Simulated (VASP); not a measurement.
# Lu3Si4O14 (a cell with a defect) in VASP: notebook

Lu3Si4O14 (a cell with a defect) is run at these levels: PBE; tasks: single point.

Program: VASP 6.6.1. These are calculated values, not measurements. Logs are shortened: lines on timing, memory, paths and dates and some standing lists are left out, and cuts for length are marked.

## 1. The cell of the first run

The cell holds a defect, 21 atoms: a = 5.539 Å, b = 5.539 Å, c = 9.382 Å, α = 82.75°, β = 82.75°, γ = 105.14°.

## 2. Single point, PBE

Contents of INCAR:

```
SYSTEM = Lu3Si4O14
PREC = Accurate
ENCUT = 520
EDIFF = 1E-6
ISMEAR = -1
SIGMA = 0.05
LREAL = .False.
LASPH = .True.
NELM = 120
ALGO = Normal
ISIF = 2
LWAVE = .False.
LCHARG = .False.
GGA = PE
NBANDS = 104
GGA_COMPAT = .False.
```

Contents of KPOINTS:

```
regular mesh
0
Gamma
  3 3 2
  0 0 0
```

Contents of POSCAR:

```
Lu3Si4O14
1.0
    3.3665850000      4.3986660000      0.0000000000
    3.3665850000     -4.3986660000      0.0000000000
    1.9491140000      0.0000000000     -9.1777440000
Lu Si O
3 4 14
Direct
    0.6200220139      0.3787559119      0.0001586447
    0.3054924692      0.6932577599      0.5000022881
    0.6905152995      0.3083112404      0.5003430037
    0.1846131310      0.1824101904      0.3099135256
    0.7612013757      0.7700902069      0.2183426559
    0.2284788850      0.2380242789      0.7820586410
    0.8161893036      0.8143023679      0.6904861369
   -0.0535055687     -0.0727200305      0.3191066345
    0.2757604387      0.2847690791      0.1391723282
    0.5614414437      0.5687077377      0.3511860867
    0.3896708109      0.0757913302      0.3919135247
    0.8808744910      0.5966592312      0.1203126825
    0.6208809963      0.9303805128      0.1173288338
    0.0721207468      0.3772141547      0.3966273193
    0.0705960795      0.0531605661      0.6813648321
    0.4298939803      0.4375710806      0.6491437329
    0.7136029022      0.7230557681      0.8612028185
    0.4019970312      0.1180270730      0.8798949938
    0.9232976429      0.6092960797      0.6086914170
    0.6214155840      0.9264035053      0.6035288193
    0.0685768130      0.3784068842      0.8832440739
```

Potentials or basis: VASP PAW PBE potentials, release 64 (Lu, Si, O).

Launch:

```
$ cat potpaw_PBE.64/Lu/POTCAR potpaw_PBE.64/Si/POTCAR potpaw_PBE.64/O/POTCAR > POTCAR
$ mpirun -np 1 vasp_std > vasp.out
```

OUTCAR:

```text
SYSTEM = Lu3Si4O14
   PREC = Accurate
   ENCUT = 520
   EDIFF = 1E-6
   ISMEAR = -1
   LREAL = .False.
   LASPH = .True.
   NELM = 120
   ISIF = 2
   GGA = PE

 ion  position               nearest neighbor table
   1  0.620  0.379  0.000-   9 2.07  17 2.07  12 2.16  18 2.16  21 2.59  13 2.59   6 3.18   5 3.18
                             7 3.39   4 3.39
   2  0.305  0.693  0.500-  11 2.13  19 2.14  10 2.17  16 2.17  20 2.29  14 2.29   4 3.32   5 3.32
                             6 3.32   7 3.32   3 3.39   3 3.51   3 3.52
   3  0.691  0.308  0.500-  20 2.13  14 2.13  16 2.20  10 2.20  11 2.26  19 2.26   6 3.35   5 3.35
                             7 3.35   4 3.35   2 3.39   7 3.48   4 3.48   2 3.51   2 3.52
   4  0.185  0.182  0.310-   9 1.60  14 1.63  11 1.64   8 1.65   5 3.11   2 3.32   3 3.35   1 3.39
                             3 3.48
   5  0.761  0.770  0.218-  12 1.62  13 1.62  10 1.64   8 1.64   4 3.11   1 3.18   2 3.32   3 3.35

   6  0.228  0.238  0.782-  18 1.62  21 1.62  16 1.64  15 1.64   7 3.11   1 3.18   2 3.32   3 3.35

   7  0.816  0.814  0.690-  17 1.60  20 1.63  19 1.64  15 1.65   6 3.11   2 3.32   3 3.35   1 3.39
                             3 3.48
   8  0.946  0.927  0.319-   5 1.64   4 1.65
   9  0.276  0.285  0.139-   4 1.60   1 2.07
  10  0.561  0.569  0.351-   5 1.64   2 2.17   3 2.20
  11  0.390  0.076  0.392-   4 1.64   2 2.13   3 2.26
  12  0.881  0.597  0.120-   5 1.62   1 2.16
  13  0.621  0.930  0.117-   5 1.62   1 2.59
  14  0.072  0.377  0.397-   4 1.63   3 2.13   2 2.29
  15  0.071  0.053  0.681-   6 1.64   7 1.65
  16  0.430  0.438  0.649-   6 1.64   2 2.17   3 2.20
  17  0.714  0.723  0.861-   7 1.60   1 2.07
  18  0.402  0.118  0.880-   6 1.62   1 2.16
  19  0.923  0.609  0.609-   7 1.64   2 2.14   3 2.26
  20  0.621  0.926  0.604-   7 1.63   3 2.13   2 2.29
  21  0.069  0.378  0.883-   6 1.62   1 2.59

  LATTYP: Found a base centered monoclinic cell.
 ALAT       =     6.7331700000
 B/A-ratio  =     1.3065661494
 C/A-ratio  =     1.3934642975
 COS(beta)  =    -0.2077408074

  Lattice vectors:

 A1 = (  -3.3665850000,  -4.3986660000,   0.0000000000)
 A2 = (  -3.3665850000,   4.3986660000,   0.0000000000)
 A3 = (   1.9491140000,   0.0000000000,  -9.1777440000)

Analysis of symmetry for initial positions (statically):
=====================================================================
 Subroutine PRICEL returns:
 Original cell was already a primitive cell.

 Routine SETGRP: Setting up the symmetry group for a
 base centered monoclinic supercell.

 Subroutine GETGRP returns: Found  1 space group operations
 (whereof  1 operations were pure point group operations)
 out of a pool of  4 trial point group operations.

The static configuration has the point symmetry C_1 .

Analysis of symmetry for dynamics (positions and initial velocities):
=====================================================================
 Subroutine PRICEL returns:
 Original cell was already a primitive cell.

 Routine SETGRP: Setting up the symmetry group for a
 base centered monoclinic supercell.

 Subroutine GETGRP returns: Found  1 space group operations
 (whereof  1 operations were pure point group operations)
 out of a pool of  4 trial point group operations.

The dynamic configuration has the point symmetry C_1 .

 Subroutine INISYM returns: Found  1 space group operations
 (whereof  1 operations are pure point group operations),
 and found     1 'primitive' translations

----------------------------------------------------------------------------------------

                                     Primitive cell

  volume of cell :     271.8169

  direct lattice vectors                    reciprocal lattice vectors
     3.366585000  4.398666000  0.000000000     0.148518454  0.113670827  0.031541455
     3.366585000 -4.398666000  0.000000000     0.148518454 -0.113670827  0.031541455
     1.949114000  0.000000000 -9.177744000     0.000000000  0.000000000 -0.108959239

  length of vectors
     5.539147691  5.539147691  9.382432004     0.189667212  0.189667212  0.108959239

  position of ions in fractional coordinates (direct lattice)
     0.620022014  0.378755912  0.000158645
     0.305492469  0.693257760  0.500002288
     0.690515299  0.308311240  0.500343004
     0.184613131  0.182410190  0.309913526
     0.761201376  0.770090207  0.218342656
     0.228478885  0.238024279  0.782058641
[... 13 lines left out ...]
     0.621415584  0.926403505  0.603528819
     0.068576813  0.378406884  0.883244074

  ion indices of the primitive-cell ions
   primitive index   ion index
                 1           1
                 2           2
                 3           3
                 4           4
                 5           5
                 6           6
[... 13 lines left out ...]
                20          20
                21          21

----------------------------------------------------------------------------------------

 KPOINTS: regular mesh

Automatic generation of k-mesh.
 Grid dimensions read from file:
 generate k-points for:    3    3    2

 Generating k-lattice:

  Cartesian coordinates                     Fractional coordinates (reciprocal lattice)
     0.049506151  0.037890276  0.010513818     0.333333333  0.000000000  0.000000000
     0.049506151 -0.037890276  0.010513818     0.000000000  0.333333333  0.000000000
     0.000000000  0.000000000 -0.054479619     0.000000000  0.000000000  0.500000000

  Length of vectors
     0.063222404  0.063222404  0.054479619

  Shift w.r.t. Gamma in fractional coordinates (k-lattice)
     0.000000000  0.000000000  0.000000000

 Subroutine IBZKPT returns following result:
 ===========================================

 Found     10 irreducible k-points:

 Following reciprocal coordinates:
            Coordinates               Weight
  0.000000  0.000000  0.000000      1.000000
  0.333333  0.000000  0.000000      2.000000
  0.000000 -0.333333 -0.000000      2.000000
  0.333333  0.333333  0.000000      2.000000
 -0.333333  0.333333  0.000000      2.000000
  0.000000  0.000000  0.500000      1.000000
  0.333333  0.000000  0.500000      2.000000
  0.000000 -0.333333  0.500000      2.000000
  0.333333  0.333333  0.500000      2.000000
 -0.333333  0.333333  0.500000      2.000000
   k-points           NKPTS =     10   k-points in BZ     NKDIM =     10   number of bands    NBANDS=    104
   number of dos      NEDOS =    301   number of ions     NIONS =     21
   total plane-waves  NPLWV = 123480
   dimension x,y,z NGX =    42 NGY =   42 NGZ =   70
   dimension x,y,z NGXF=    84 NGYF=   84 NGZF=  140
   ions per type =               3   4  14
   NGX,Y,Z   is equivalent  to a cutoff of  12.61, 12.61, 12.40 a.u.
   NGXF,Y,Z  is equivalent  to a cutoff of  25.21, 25.21, 24.81 a.u.
 SYSTEM =  Lu3Si4O14
   PREC   = accura    normal or accurate (medium, high low for compatibility)
   ISTART =      0    job   : 0-new  1-cont  2-samecut
   ICHARG =      2    charge: 1-file 2-atom 10-const
   ISPIN  =      1    spin polarized calculation?
   LNONCOLLINEAR =      F non collinear calculations
   LSORBIT =      F    spin-orbit coupling
   LASPH  =      T    aspherical Exc in radial PAW
   ENCUT  =  520.0 eV  38.22 Ry    6.18 a.u.  10.30 10.30 17.45*2*pi/ulx,y,z
   NELM   =    120;   NELMIN=  2; NELMDL= -5     # of ELM steps
   EDIFF  = 0.1E-05   stopping-criterion for ELM
   LREAL  =      F    real-space projection
   EDIFFG = 0.1E-04   stopping-criterion for IOM
   NSW    =      0    number of steps for IOM
   IBRION =     -1    ionic relax: 0-MD 1-quasi-New 2-CG
   NFREE  =      0    steps in history (QN), initial steepest desc. (CG)
   ISIF   =      2    stress and relaxation
   ISYM   =      2    0-nonsym 1-usesym 2-fastsym
   POTIM  = 0.5000    time-step for ionic-motion
   TEBEG  =    0.0;   TEEND  =   0.0 temperature during run
   PSTRESS=    0.0 pullay stress
   NELECT =     175.0000    total number of electrons
   NUPDOWN=      -1.0000    fix difference up-down
   EMIN   =  10.00;   EMAX   =-10.00  energy-range for DOS
   EFERMI =   0.00;   METHOD = LEGACY
   ISMEAR =    -1;   SIGMA  =   0.05  broadening in eV -4-tet -1-fermi 0-gaus
   EFERMI_NEDOS =   21; number of points for ismear=-14 and -15
   IALGO  =     38    algorithm
   IMIX   =      4    mixing-type and parameters
     AMIX     =   0.40;   BMIX     =  1.00
     AMIX_MAG =   1.60;   BMIX_MAG =  1.00
  volume/ion in A,a.u.               =      12.94        87.35
  Fermi-wavevector in a.u.,A,eV,Ry     =   1.413607  2.671330 27.188314  1.998285
  Thomas-Fermi vector in A             =   2.535235
   LORBIT       =      0    0 simple, 1 ext, 2 COOP (PROOUT), +10 PAW based schemes
   GGA     = PE    functional components
   LHFCALC =     F    Hartree Fock is set to
   AEXX    =    0.0000 exact exchange contribution
   IVDW    =     0    specifies the selected vdW correction
   LEPSILON=     F    determine dielectric tensor
   LRPA    =     F    only Hartree local field effects (RPA)
 non-spin polarized calculation
  energy-cutoff  :      520.00
  volume of cell :      271.82
 maximum number of plane-waves:      7355
 NGX is ok and might be reduce to    42
   NGX = 21   NGY = 21   NGZ = 35

 number of electron     174.9999986 magnetization

 Free energy of the ion-electron system (eV)
  ---------------------------------------------------
  ext. energy  EPLUGINS =         0.00000000
  ---------------------------------------------------
  free energy    TOTEN  =      -158.63007152 eV

  energy without entropy =     -158.46766311  energy(sigma->0) =     -158.54886732

 E-fermi :   0.8419     XC(G=0): -10.0345

 val. band max:        0.8239935699   @ k =   0.0000   0.0000   0.5000
 cond. band min:       0.8536767037   @ k =   0.0000  -0.3333  -0.0000
 fundamental gap:      0.0296831338
 Fermi energy:         0.8419325890

 k-point     1 :       0.0000    0.0000    0.0000
  band No.  band energies     occupation
      1     -52.3258      2.00000
      2     -52.3036      2.00000
      3     -52.2458      2.00000
      4     -23.4725      2.00000
      5     -23.4707      2.00000
      6     -23.3957      2.00000
[... 91 lines left out ...]
     98       8.4934      0.00000
     99       8.5837      0.00000

 k-point     2 :       0.3333    0.0000    0.0000
  band No.  band energies     occupation
      1     -52.3230      2.00000
      2     -52.3064      2.00000
      3     -52.2458      2.00000
      4     -23.5066      2.00000
      5     -23.3872      2.00000
      6     -23.3548      2.00000
[... 805 lines left out ...]
     98       8.8368      0.00000
     99       8.9801      0.00000

 k-point    10 :      -0.3333    0.3333    0.5000
  band No.  band energies     occupation
      1     -52.3223      2.00000
      2     -52.3072      2.00000
      3     -52.2458      2.00000
      4     -23.5076      2.00000
      5     -23.5041      2.00000
      6     -23.3258      2.00000
[... 91 lines left out ...]
     98       8.5428      0.00000
     99       8.8460      0.00000
 [bands above 99 left out]

------------------------ aborting loop because EDIFF is reached ----------------------------------------

  FORCE on cell =-STRESS in cart. coord.  units (eV):
  Direction    XX          YY          ZZ          XY          YZ          ZX
  --------------------------------------------------------------------------------------
  -------------------------------------------------------------------------------------
  Total       15.3668843      9.3647164     17.8242257     -0.0126259      0.0106800      4.5867646
  in kB       90.5774099     55.1986817    105.0617790     -0.0744211      0.0629516     27.0358811
  external PRESSURE =      83.6126235 kB  Pullay stress =       0.0000000 kB

 VOLUME and BASIS-vectors are now :
 -----------------------------------------------------------------------------
  energy-cutoff  :      520.00
  volume of cell :      271.82
      direct lattice vectors                 reciprocal lattice vectors
     3.366585000  4.398666000  0.000000000     0.148518454  0.113670827  0.031541455
     3.366585000 -4.398666000  0.000000000     0.148518454 -0.113670827  0.031541455
     1.949114000  0.000000000 -9.177744000     0.000000000  0.000000000 -0.108959239

 POSITION                                       TOTAL-FORCE (eV/Angst)
 -----------------------------------------------------------------------------------
      3.36278      1.06125     -0.00146        -0.002230      2.194307      0.001111
      4.33694     -1.70565     -4.58889        -0.000181     -0.174488     -0.000428
      4.33786      1.68119     -4.59202        -0.000374     -0.079507      0.000032
      1.83967      0.00969     -2.84431         0.135119     -0.067066      0.158536
      5.58080     -0.03910     -2.00389         0.178602     -0.163220     -0.001953
      3.09484     -0.04199     -7.17753        -0.178306     -0.159632      0.002222
[... 13 lines left out ...]
      6.38721     -1.34154     -5.53903        -0.057746     -0.022272     -0.043756
      3.22635     -1.36284     -8.10619        -0.722782     -0.391747     -0.010870
 -----------------------------------------------------------------------------------
    total drift:                               -0.000100     -0.000147     -0.000432

  FREE ENERGIE OF THE ION-ELECTRON SYSTEM (eV)
  ---------------------------------------------------
  free  energy   TOTEN  =      -158.6300715234 eV

  energy  without entropy=     -158.4676631137  energy(sigma->0) =     -158.54886732
```

It took 7.7 min on 1 thread of Oxide Virtual Turin-like, shared host; peak memory 0.43 GiB.

Results:

| Property | Result |
| --- | --- |
| Free energy | -158.6301 eV |
| Pressure | 8.4 GPa |
| Largest force | 2.194 eV/Å |
| Band gap on the k mesh | zero (an odd number of electrons rules out a gap without spin polarisation) |

Forces on the atoms (eV/Å):
```
Lu  -0.002  2.194  0.001
Lu   0.000 -0.174  0.000
Lu   0.000 -0.080  0.000
Si   0.135 -0.067  0.159
Si   0.179 -0.163 -0.002
Si  -0.178 -0.160  0.002
Si  -0.136 -0.066 -0.159
O    0.170  0.071  0.107
O    0.510 -0.233  0.128
O    0.116 -0.127  0.066
O    0.140 -0.096  0.124
O    0.290  0.054 -0.139
O    0.723 -0.391  0.011
O    0.058 -0.021  0.043
O   -0.169  0.074 -0.108
O   -0.115 -0.127 -0.066
O   -0.510 -0.231 -0.127
O   -0.288  0.054  0.138
O   -0.140 -0.096 -0.123
O   -0.058 -0.022 -0.044
O   -0.723 -0.392 -0.011
```

Caveat: the k points lie up to 0.40 Å⁻¹ apart, too coarse for converged energies and pressures of a metal; spin-orbit coupling is left out, which moves the levels of the heavy elements; an odd number of electrons without spin polarisation forces a metal; a magnetic or distorted state may lie lower.

## 3. Single point, PBE

Contents of INCAR:

```
SYSTEM = Lu3Si4O14
  PREC = Accurate
  ENCUT = 520
  EDIFF = 1E-6
  ISMEAR = -1
  SIGMA = 0.05
  LREAL = .False.
  LASPH = .True.
  NELM = 120
  ALGO = Normal
  ISIF = 2
  LWAVE = .False.
  LCHARG = .False.
  GGA = PE
  NBANDS = 104
  GGA_COMPAT = .False.
```

Contents of KPOINTS:

```
Automatic mesh
0
Gamma
  3 3 2
  0 0 0
```

Contents of POSCAR:

```
Lu3Si4O14
1.0
    3.3665850000      4.3986660000      0.0000000000
    3.3665850000     -4.3986660000      0.0000000000
    1.9491140000      0.0000000000     -9.1777440000
Lu Si O
3 4 14
Direct
    0.6657061886      0.3330066838      0.0002273979
    0.2934251966      0.7051782145      0.4998074690
    0.6914486736      0.3071733047      0.5003330884
    0.2162395892      0.2041886628      0.3013330945
    0.7917482632      0.7897431098      0.2180497735
    0.2089464510      0.2076599246      0.7823684121
    0.7938566330      0.7824222572      0.6990145944
    0.0226589615     -0.0796145460      0.3029750013
    0.3283265557      0.3482575984      0.1376789329
    0.5871579477      0.6077935222      0.3556063451
    0.4146833521      0.0983569931      0.3897678994
    0.8868563504      0.6233048555      0.1051795518
    0.6855780278      1.0025652689      0.1364564102
    0.0758439409      0.3735958048      0.3943293690
    0.0767256207     -0.0228970831      0.6977758369
    0.3906693611      0.4117441597      0.6445167789
    0.6494409460      0.6697784756      0.8625748332
    0.3760740470      0.1120690055      0.8946941645
    0.9006489962      0.5843644681      0.6106830829
    0.6243019151      0.9224225271      0.6058977021
   -0.0026769606      0.3147533694      0.8644359660
```

Potentials or basis: VASP PAW PBE potentials, release 64 (Lu, Si, O).

Launch:

```
$ cat potpaw_PBE.64/Lu/POTCAR potpaw_PBE.64/Si/POTCAR potpaw_PBE.64/O/POTCAR > POTCAR
$ mpirun -np 1 vasp_std > vasp.out
```

It took 8.2 min on 1 thread of Oxide Virtual Turin-like, shared host; peak memory 0.43 GiB.

Results (log left out):

```
Free energy            : -160.2067 eV
Pressure               : 8.1 GPa
Largest force          : 0.068 eV/Å
Band gap on the k mesh : zero (an odd number of electrons rules out a gap without spin polarisation)
```

Forces on the atoms (eV/Å):
```
Lu  -0.001  0.010  0.001
Lu  -0.002 -0.033  0.000
Lu   0.001 -0.008  0.000
Si  -0.018  0.001 -0.010
Si   0.021  0.017 -0.022
Si  -0.021  0.018  0.019
Si   0.019  0.005  0.009
O   -0.003 -0.005 -0.004
O   -0.010 -0.063  0.021
O   -0.013  0.008  0.022
O   -0.010 -0.018  0.050
O    0.046  0.031  0.006
O   -0.017  0.020 -0.033
O    0.026  0.021  0.022
O    0.003 -0.004  0.006
O    0.014  0.009 -0.022
O    0.011 -0.063 -0.022
O   -0.046  0.031 -0.005
O    0.011 -0.019 -0.048
O   -0.026  0.021 -0.021
O    0.015  0.022  0.033
```

Stress tensor (GPa, compression positive):
```
10.18 -0.02  0.23
-0.02  5.76  0.01
 0.23  0.01  8.22
```

Levels at points of the mesh, in eV from the Fermi level:
| k point | band 85 | band 86 | band 87 | band 88 | band 89 | band 90 | band 91 | band 92 |
| --- | --- | --- | --- | --- | --- | --- | --- | --- |
| (0.00, 0.00, 0.00) | -0.18 | -0.15 | -0.01 | 0.09 | 0.14 | 5.65 | 6.92 | 7.21 |
| (0.00, 0.00, 0.50) | -0.14 | -0.12 | -0.11 | 0.07 | 0.10 | 6.07 | 6.82 | 6.99 |

Caveat: the k points lie up to 0.40 Å⁻¹ apart, too coarse for converged energies and pressures of a metal; spin-orbit coupling is left out, which moves the levels of the heavy elements; an odd number of electrons without spin polarisation forces a metal; a magnetic or distorted state may lie lower.

The gap in the log of VASP goes by the Fermi energy; the results here count the filled bands.